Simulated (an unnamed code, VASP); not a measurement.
# Two plane-wave programs on Si

The input POSCAR:

```
Si
1.0
   -3.8319083593      0.0000000000      0.0000000000
    0.0000000000      0.0000000000     -6.3418199252
    0.0000000000     -6.6370599682      0.0000000000
Si
8
Direct
    0.5000000000      0.9369091215      0.1779668509
    1.0000000000      0.9369091215      0.6779668509
    0.0000000000      0.4369091215      0.3220331491
    0.5000000000      0.4369091215      0.8220331491
    0.5000000000      0.5630908785      0.1553664825
    1.0000000000      0.5630908785      0.6553664825
    0.0000000000      0.0630908785      0.3446335175
    0.5000000000      0.0630908785      0.8446335175
```

INCAR.step1

```
SYSTEM = Si
  PREC = Accurate
  ENCUT = 550
  ISMEAR = 0
  SIGMA = 0.05
  LREAL = .False.
  LASPH = .True.
  NELM = 120
  NBANDS = 26
  GGA = PE
  ALGO = Normal
  EDIFF = 1E-5
  LWAVE = .True.
  LCHARG = .False.
  GGA_COMPAT = .False.
```

INCAR.step2

```
SYSTEM = Si
  PREC = Accurate
  ENCUT = 550
  EDIFF = 1E-6
  ISMEAR = 0
  SIGMA = 0.05
  LREAL = .False.
  LASPH = .True.
  NELM = 120
  ALGO = Normal
  ISIF = 2
  LWAVE = .False.
  LCHARG = .False.
  METAGGA = R2SCAN
  LMIXTAU = .True.
  NBANDS = 26
  ISTART = 1
  GGA_COMPAT = .False.
```

File KPOINTS:

```
regular mesh
0
Gamma
  8 4 4
  0 0 0
```

Input for the unnamed code:

```yaml
crystal:
  lattice:
    - [-3.8319083593, 0.0, 0.0]
    - [0.0, 0.0, -6.3418199252]
    - [0.0, -6.6370599682, 0.0]
  atoms:
    - { symbol: Si, position: [0.5, 0.9369091215, 0.1779668509] }
    - { symbol: Si, position: [1.0, 0.9369091215, 0.6779668509] }
    - { symbol: Si, position: [0.0, 0.4369091215, 0.3220331491] }
    - { symbol: Si, position: [0.5, 0.4369091215, 0.8220331491] }
    - { symbol: Si, position: [0.5, 0.5630908785, 0.1553664825] }
    - { symbol: Si, position: [1.0, 0.5630908785, 0.6553664825] }
    - { symbol: Si, position: [0.0, 0.0630908785, 0.3446335175] }
    - { symbol: Si, position: [0.5, 0.0630908785, 0.8446335175] }
basis:
  ecutwfc: 500
kpoints:
  mp_grid: { grid: [8, 4, 4] }
hamiltonian:
  xc: r2scan
scf:
  occupations: { method: gaussian, width: 0.05 }
output:
  forces: true
  stress: true
  eigenvalues: true
```

Change from the starting cell: mode 4 (109.0 1/cm) frozen in, largest displacement +0.075 Å.

Alike in both runs: task single point; functional r2SCAN; k mesh 8 × 4 × 4; occupations gaussian, width 0.05 eV; no spin polarisation.

|  | VASP | unnamed code |
| --- | --- | --- |
| version | VASP 6.6.1 | unnamed code |
| potentials or method | VASP PAW PBE potentials, release 64 (Si) | scalar-relativistic, plane waves, PAW |
| plane-wave cutoff (eV) | 550 | 500 |
| valence electrons in the cell | 32 | 32 |

The unnamed code gave:

| Property | Result |
| --- | --- |
| gap on the k mesh at the Fermi level (eV) | 0.62 |
| least direct gap on the mesh (eV) | 0.62 |
| pressure (GPa) | -0.1 |
| traceless stress, the component that is largest in VASP (GPa) | -0.20 |
| rms of the force components (eV/Å) | 0.057 |

Question: What did VASP give for the same quantities?

Answer: gap on the k mesh at the Fermi level (eV): 0.64; least direct gap on the mesh (eV): 0.64; pressure (GPa): -0.3; traceless stress, the component that is largest in VASP (GPa): -0.22; rms of the force components (eV/Å): 0.058.

VASP's potentials were made for PBE, not for r2SCAN. Atom by atom the forces differ by 0.001 eV/Å (rms over components).

Time and hardware:

- unnamed code: 8.3 s of wall time on 2 threads of an Intel Xeon 6975P-C (Granite Rapids), started by `dft run input.yaml --threads 2 --pin off --max-ram 5120MiB --backend cpu --events-out ev --progress --plain --runs-dir out`.

Each time is that of a single run on a shared host, so it is rough. A run may also have computed things that aren't shown. The unnamed code was a development build.
